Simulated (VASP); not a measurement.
# InSb (Imm2) in VASP: single point with PBEsol

Aim: the single point of InSb with PBEsol.

Everything below comes from runs of VASP 6.6.1. Logs are shortened: lines on timing, memory, paths and dates and some standing lists are left out, and cuts for length are marked.

### 1 The cell of the first run

The structure is orthorhombic, space group Imm2 (No. 44). Conventional cell: a = 4.564 Å, b = 4.644 Å, c = 6.455 Å, α = 90.00°, β = 90.00°, γ = 90.00°. Within 3.7 Å of In (site symmetry mm2) lie 4 Sb at 2.81 to 2.82 Å. Within 3.7 Å of Sb (site symmetry mm2) lie 4 In at 2.81 to 2.82 Å.

### 2 Single point, PBEsol

File INCAR:

```
SYSTEM = InSb
ALGO = Normal
EDIFF = 1E-6
ENCUT = 500
GGA = PS
GGA_COMPAT = .False.
ISIF = 2
ISMEAR = 0
LASPH = .True.
LCHARG = .True.
LELF = .True.
LREAL = .False.
LVHAR = .True.
LWAVE = .False.
NBANDS = 16
NELM = 120
PREC = Accurate
SIGMA = 0.01
```

File KPOINTS:

```
k-points
0
Gamma
  10 10 10
  0 0 0
```

File POSCAR:

```
InSb
1.0
    0.0281670366      3.2557550003      3.2275879637
    3.2557550003      0.0281670366      3.2275879637
    3.2839220369      3.2839220369      0.0000000000
In Sb
1 1
Direct
    0.0015295276      0.0015295276     -0.0015295276
    0.2484704724      0.2484704724      0.2515295276
```

Potentials or basis: VASP PAW PBE potentials, release 64 (In_d, Sb).

Started as:

```bash
$ cat potpaw_PBE.64/In_d/POTCAR potpaw_PBE.64/Sb/POTCAR > POTCAR
$ mpirun -np 1 vasp_std > vasp.out
```

OUTCAR:

```text
SYSTEM = InSb
   EDIFF = 1E-6
   ENCUT = 500
   GGA = PS
   ISIF = 2
   ISMEAR = 0
   LASPH = .True.
   LREAL = .False.
   NELM = 120
   PREC = Accurate

 ion  position               nearest neighbor table
   1  0.002  0.002  0.998-   2 2.81   2 2.81   2 2.82   2 2.82
   2  0.248  0.248  0.252-   1 2.81   1 2.81   1 2.82   1 2.82

  LATTYP: Found a body centered orthorhombic cell.
 ALAT       =     4.5644986720
 B/A-ratio  =     1.0174539234
 C/A-ratio  =     1.4142135624

  Lattice vectors:

 A1 = (   3.2557550003,   0.0281670366,  -3.2275879637)
 A2 = (  -3.2557550003,  -0.0281670366,  -3.2275879637)
 A3 = (   0.0281670366,   3.2557550003,   3.2275879637)

Analysis of symmetry for initial positions (statically):
=====================================================================
 Subroutine PRICEL returns:
 Original cell was already a primitive cell.

 Routine SETGRP: Setting up the symmetry group for a
 body centered orthorhombic supercell.

 Subroutine GETGRP returns: Found  4 space group operations
 (whereof  4 operations were pure point group operations)
 out of a pool of  8 trial point group operations.

The static configuration has the point symmetry C_2v.

Analysis of symmetry for dynamics (positions and initial velocities):
=====================================================================
 Subroutine PRICEL returns:
 Original cell was already a primitive cell.

 Routine SETGRP: Setting up the symmetry group for a
 body centered orthorhombic supercell.

 Subroutine GETGRP returns: Found  4 space group operations
 (whereof  4 operations were pure point group operations)
 out of a pool of  8 trial point group operations.

The dynamic configuration has the point symmetry C_2v.

 Subroutine INISYM returns: Found  4 space group operations
 (whereof  4 operations are pure point group operations),
 and found     1 'primitive' translations

----------------------------------------------------------------------------------------

                                     Primitive cell

  volume of cell :      68.4194

  direct lattice vectors                    reciprocal lattice vectors
     0.028167037  3.255755000  3.227587964    -0.154914446  0.154914446  0.154914446
     3.255755000  0.028167037  3.227587964     0.154914446 -0.154914446  0.154914446
     3.283922037  3.283922037  0.000000000     0.152256964  0.152256964 -0.154914446

  length of vectors
     4.584545568  4.584545568  4.644167082     0.268319691  0.268319691  0.265259970

  position of ions in fractional coordinates (direct lattice)
     0.001529528  0.001529528  0.998470472
     0.248470472  0.248470472  0.251529528

  ion indices of the primitive-cell ions
   primitive index   ion index
                 1           1
                 2           2

----------------------------------------------------------------------------------------

 KPOINTS: k-points

Automatic generation of k-mesh.
 Grid dimensions read from file:
 generate k-points for:   10   10   10

 Generating k-lattice:

  Cartesian coordinates                     Fractional coordinates (reciprocal lattice)
    -0.015491445  0.015491445  0.015491445     0.100000000 -0.000000000  0.000000000
     0.015491445 -0.015491445  0.015491445    -0.000000000  0.100000000  0.000000000
     0.015225696  0.015225696 -0.015491445     0.000000000  0.000000000  0.100000000

  Length of vectors
     0.026831969  0.026831969  0.026525997

  Shift w.r.t. Gamma in fractional coordinates (k-lattice)
     0.000000000  0.000000000  0.000000000

 Subroutine IBZKPT returns following result:
 ===========================================

 Found    171 irreducible k-points:

 Following reciprocal coordinates:
            Coordinates               Weight
  0.000000  0.000000  0.000000      1.000000
  0.100000 -0.000000  0.000000      4.000000
  0.200000 -0.000000  0.000000      4.000000
  0.300000  0.000000  0.000000      4.000000
  0.400000 -0.000000  0.000000      4.000000
  0.500000  0.000000  0.000000      2.000000
[... 16 lines left out ...]
  0.300000  0.300000  0.000000      2.000000
  0.400000  0.300000  0.000000      4.000000
 [... further k-points ...]
   k-points           NKPTS =    171   k-points in BZ     NKDIM =    171   number of bands    NBANDS=     16
   number of dos      NEDOS =    301   number of ions     NIONS =      2
   total plane-waves  NPLWV =  46656
   dimension x,y,z NGX =    36 NGY =   36 NGZ =   36
   dimension x,y,z NGXF=    72 NGYF=   72 NGZF=   72
   ions per type =               1   1
   NGX,Y,Z   is equivalent  to a cutoff of  13.05, 13.05, 12.89 a.u.
   NGXF,Y,Z  is equivalent  to a cutoff of  26.11, 26.11, 25.77 a.u.
 SYSTEM =  InSb
   PREC   = accura    normal or accurate (medium, high low for compatibility)
   ISTART =      0    job   : 0-new  1-cont  2-samecut
   ICHARG =      2    charge: 1-file 2-atom 10-const
   ISPIN  =      1    spin polarized calculation?
   LNONCOLLINEAR =      F non collinear calculations
   LSORBIT =      F    spin-orbit coupling
   LASPH  =      T    aspherical Exc in radial PAW
   ENCUT  =  500.0 eV  36.75 Ry    6.06 a.u.   8.36  8.36  8.47*2*pi/ulx,y,z
   NELM   =    120;   NELMIN=  2; NELMDL= -5     # of ELM steps
   EDIFF  = 0.1E-05   stopping-criterion for ELM
   LREAL  =      F    real-space projection
   EDIFFG = 0.1E-04   stopping-criterion for IOM
   NSW    =      0    number of steps for IOM
   IBRION =     -1    ionic relax: 0-MD 1-quasi-New 2-CG
   NFREE  =      0    steps in history (QN), initial steepest desc. (CG)
   ISIF   =      2    stress and relaxation
   ISYM   =      2    0-nonsym 1-usesym 2-fastsym
   POTIM  = 0.5000    time-step for ionic-motion
   TEBEG  =    0.0;   TEEND  =   0.0 temperature during run
   PSTRESS=    0.0 pullay stress
   NELECT =      18.0000    total number of electrons
   NUPDOWN=      -1.0000    fix difference up-down
   EMIN   =  10.00;   EMAX   =-10.00  energy-range for DOS
   EFERMI =   0.00;   METHOD = LEGACY
   ISMEAR =     0;   SIGMA  =   0.01  broadening in eV -4-tet -1-fermi 0-gaus
   EFERMI_NEDOS =   21; number of points for ismear=-14 and -15
   IALGO  =     38    algorithm
   IMIX   =      4    mixing-type and parameters
     AMIX     =   0.40;   BMIX     =  1.00
     AMIX_MAG =   1.60;   BMIX_MAG =  1.00
  volume/ion in A,a.u.               =      34.21       230.86
  Fermi-wavevector in a.u.,A,eV,Ry     =   1.048993  1.982310 14.971670  1.100387
  Thomas-Fermi vector in A             =   2.183938
   LORBIT       =      0    0 simple, 1 ext, 2 COOP (PROOUT), +10 PAW based schemes
   GGA     = PS    functional components
   LHFCALC =     F    Hartree Fock is set to
   AEXX    =    0.0000 exact exchange contribution
   IVDW    =     0    specifies the selected vdW correction
   LEPSILON=     F    determine dielectric tensor
   LRPA    =     F    only Hartree local field effects (RPA)
 non-spin polarized calculation
 Gauss-broadening in eV      SIGMA  =   0.01
  energy-cutoff  :      500.00
  volume of cell :       68.42
 maximum number of plane-waves:      1763
 NGX is ok and might be reduce to    36
   NGX = 17   NGY = 17   NGZ = 17

 number of electron      17.9999996 magnetization

 Free energy of the ion-electron system (eV)
  ---------------------------------------------------
  ext. energy  EPLUGINS =         0.00000000
  ---------------------------------------------------
  free energy    TOTEN  =        -7.69594946 eV

  energy without entropy =       -7.69594402  energy(sigma->0) =       -7.69594674

 E-fermi :   4.9352     XC(G=0):  -8.8428

 val. band max:        4.9266386736   @ k =   0.0000   0.0000   0.0000
 cond. band min:       4.9437313493   @ k =   0.0000   0.0000   0.0000
 fundamental gap:      0.0170926757
 Fermi energy:         4.9351850121

 k-point     1 :       0.0000    0.0000    0.0000
  band No.  band energies     occupation
      1      -9.6321      2.00000
      2      -9.6315      2.00000
      3      -9.6301      2.00000
      4      -9.5471      2.00000
      5      -9.5459      2.00000
      6      -5.8128      2.00000
[... 8 lines left out ...]
     15      13.1065      0.00000
     16      13.2302      0.00000

 k-point     2 :       0.1000   -0.0000    0.0000
  band No.  band energies     occupation
      1      -9.6365      2.00000
      2      -9.6293      2.00000
      3      -9.6285      2.00000
      4      -9.5472      2.00000
      5      -9.5461      2.00000
      6      -5.7207      2.00000
[... 8 lines left out ...]
     15      12.4113      0.00000
     16      12.5457      0.00000

 k-point     3 :       0.2000   -0.0000    0.0000
  band No.  band energies     occupation
      1      -9.6492      2.00000
      2      -9.6239      2.00000
      3      -9.6233      2.00000
      4      -9.5473      2.00000
      5      -9.5463      2.00000
      6      -5.4549      2.00000
[... 8 lines left out ...]
     15      12.0078      0.00000
     16      12.1544      0.00000

 k-point     4 :       0.3000    0.0000    0.0000
  band No.  band energies     occupation
      1      -9.6647      2.00000
      2      -9.6179      2.00000
      3      -9.6175      2.00000
      4      -9.5466      2.00000
      5      -9.5458      2.00000
      6      -5.0560      2.00000
[... 8 lines left out ...]
     15      12.2690      0.00000
     16      12.4214      0.00000
[... 324 lines left out ...]
 k-point    22 :      -0.2000    0.2000    0.0000
  band No.  band energies     occupation
      1      -9.6711      2.00000
      2      -9.6153      2.00000
      3      -9.6121      2.00000
      4      -9.5489      2.00000
      5      -9.5454      2.00000
      6      -4.9142      2.00000
[... 8 lines left out ...]
     15      13.2205      0.00000
     16      13.7662      0.00000

 k-point    23 :       0.3000    0.3000    0.0000
  band No.  band energies     occupation
      1      -9.6858      2.00000
      2      -9.6043      2.00000
      3      -9.6022      2.00000
      4      -9.5595      2.00000
      5      -9.5397      2.00000
      6      -4.7893      2.00000
[... 8 lines left out ...]
     15      14.0139      0.00000
     16      14.4853      0.00000

 k-point    24 :       0.4000    0.3000    0.0000
  band No.  band energies     occupation
      1      -9.6953      2.00000
      2      -9.5999      2.00000
      3      -9.5967      2.00000
      4      -9.5612      2.00000
      5      -9.5389      2.00000
      6      -4.4407      2.00000
[... 8 lines left out ...]
     15      14.4636      0.00000
     16      14.9079      0.00000

 [... further k-points ...]

------------------------ aborting loop because EDIFF is reached ----------------------------------------

  FORCE on cell =-STRESS in cart. coord.  units (eV):
  Direction    XX          YY          ZZ          XY          YZ          ZX
  --------------------------------------------------------------------------------------
  -------------------------------------------------------------------------------------
  Total        0.2039904      0.2039904      0.3063754     -0.2002457      0.0000000      0.0000000
  in kB        4.7768475      4.7768475      7.1743974     -4.6891562      0.0000000      0.0000000
  external PRESSURE =       5.5760308 kB  Pullay stress =       0.0000000 kB

 VOLUME and BASIS-vectors are now :
 -----------------------------------------------------------------------------
  energy-cutoff  :      500.00
  volume of cell :       68.42
      direct lattice vectors                 reciprocal lattice vectors
     0.028167037  3.255755000  3.227587964    -0.154914446  0.154914446  0.154914446
     3.255755000  0.028167037  3.227587964     0.154914446 -0.154914446  0.154914446
     3.283922037  3.283922037  0.000000000     0.152256964  0.152256964 -0.154914446

 POSITION                                       TOTAL-FORCE (eV/Angst)
 -----------------------------------------------------------------------------------
      3.28392      3.28392      0.00987         0.000000      0.000000      0.001728
      1.64196      1.64196      1.60392        -0.000000     -0.000000     -0.001728
 -----------------------------------------------------------------------------------
    total drift:                                0.000000      0.000000      0.000124

  FREE ENERGIE OF THE ION-ELECTRON SYSTEM (eV)
  ---------------------------------------------------
  free  energy   TOTEN  =        -7.6959494592 eV

  energy  without entropy=       -7.6959440236  energy(sigma->0) =       -7.69594674
```

Run time: 2.6 min. Hardware: 1 thread of AMD EPYC 7R13 (Zen 3), shared host; peak memory 0.31 GiB.

Results:

| Item | Value |
| --- | --- |
| Free energy | -7.6959 eV |
| Pressure | 0.6 GPa |
| Band gap on the k mesh | 0.02 eV |

Stress tensor (GPa, compression positive):
```
 0.48 -0.47  0.00
-0.47  0.48  0.00
 0.00  0.00  0.72
```

Levels at points of the mesh, in eV from the valence-band top:
```tsv
k point	band 6	band 7	band 8	band 9	band 10	band 11	band 12	band 13
(0.00, 0.00, 0.00)	-10.74	-0.34	-0.10	0.00	0.02	2.85	2.89	2.97
(0.50, 0.00, 0.00)	-9.36	-5.64	-1.12	-1.01	0.36	3.68	3.75	5.90
(0.50, 0.50, 0.00)	-8.76	-5.93	-2.40	-2.24	1.09	1.32	8.02	8.10
(0.00, 0.00, 0.50)	-9.40	-5.67	-1.00	-1.00	0.50	3.77	3.79	5.97
(0.50, 0.00, 0.50)	-8.78	-5.96	-2.28	-2.27	1.25	1.26	7.99	8.06
```

Caveat: semilocal functionals underestimate gaps, and a narrow one can read as zero; the PAW data sets were made with another functional, which shifts forces and pressure a little; spin-orbit coupling is left out, which moves the levels of the heavy elements.
